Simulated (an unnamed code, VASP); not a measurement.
## One calculation of GaN, two programs

INCAR

```
PREC     = Accurate       # precision mode
ENCUT    = 520            # plane-wave cutoff, eV
EDIFF    = 1E-6           # SCF threshold, eV
ISMEAR   = 0              # smearing method
SIGMA    = 0.05           # smearing width, eV
LREAL    = False          # projectors in reciprocal space
LASPH    = True           # aspherical terms in the spheres
NELM     = 60             # most SCF steps
ALGO     = Normal         # electronic algorithm
ISIF     = 2              # what is computed and relaxed
LWAVE    = False          # write WAVECAR
LCHARG   = False          # write CHGCAR
GGA      = PE             # functional
NBANDS   = 16             # bands
```

The input KPOINTS:

```
Automatic mesh
0
Gamma
  10 10 10
```

The input POSCAR:

```
GaN
1.0
    0.0000000000      2.2742384928      2.2742384928
    2.2742384928      0.0000000000      2.2742384928
    2.2742384928      2.2742384928      0.0000000000
Ga N
1 1
Direct
    0.0000000000      0.0000000000      0.0000000000
    0.7005328925      0.7005328925      0.6595529989
```

Input for the unnamed code:

```yaml
crystal:
  lattice:
    - [0.0, 2.2742384928, 2.2742384928]
    - [2.2742384928, 0.0, 2.2742384928]
    - [2.2742384928, 2.2742384928, 0.0]
  atoms:
    - { symbol: Ga, position: [0.0, 0.0, 0.0] }
    - { symbol: "N", position: [0.7005328925, 0.7005328925, 0.6595529989] }
basis:
  ecutwfc: 420
kpoints:
  mp_grid: { grid: [10, 10, 10] }
hamiltonian:
  xc: pbe
scf:
  occupations: { method: gaussian, width: 0.05 }
output:
  forces: true
  stress: true
  eigenvalues: true
```

Alike in both runs: task single point; functional PBE; k mesh 10 × 10 × 10; occupations gaussian, width 0.05 eV; no spin polarisation.

```csv
,VASP,unnamed code
version,VASP 6.6.1,unnamed code
potentials or method,"VASP PAW PBE potentials, release 64 (Ga_d, N), cutoff 520 eV","scalar-relativistic, plane waves, PAW"
valence electrons in the cell,18,18
```

|  | VASP | unnamed code | unnamed code less VASP |
| --- | --- | --- | --- |
| gap on the k mesh at the Fermi level (eV) | 1.23 | 1.23 | -0.003 |
| least direct gap on the mesh (eV) | 1.24 | 1.24 | -0.003 |
| pressure (GPa) | 9.0 | 9.2 | +0.24 |
| traceless stress, the component that is largest in VASP (GPa) | -5.69 | -5.92 | -0.222 |
| rms of the force components (eV/Å) | 1.299 | 1.321 | +0.0217 |

Atom by atom the forces differ by 0.025 eV/Å (rms over components).

How long it took:

- unnamed code: 3.9 s of wall time on 2 threads of an Arm Neoverse V2, started by `dft run input.yaml --threads 2 --pin off --max-ram 5120MiB --backend cpu --events-out ev --progress --plain --runs-dir out`.

Each time is that of a single run on a shared host, so it is rough. A time includes anything else that the run computed. The unnamed code was a development build. These times show the scale of the cost.
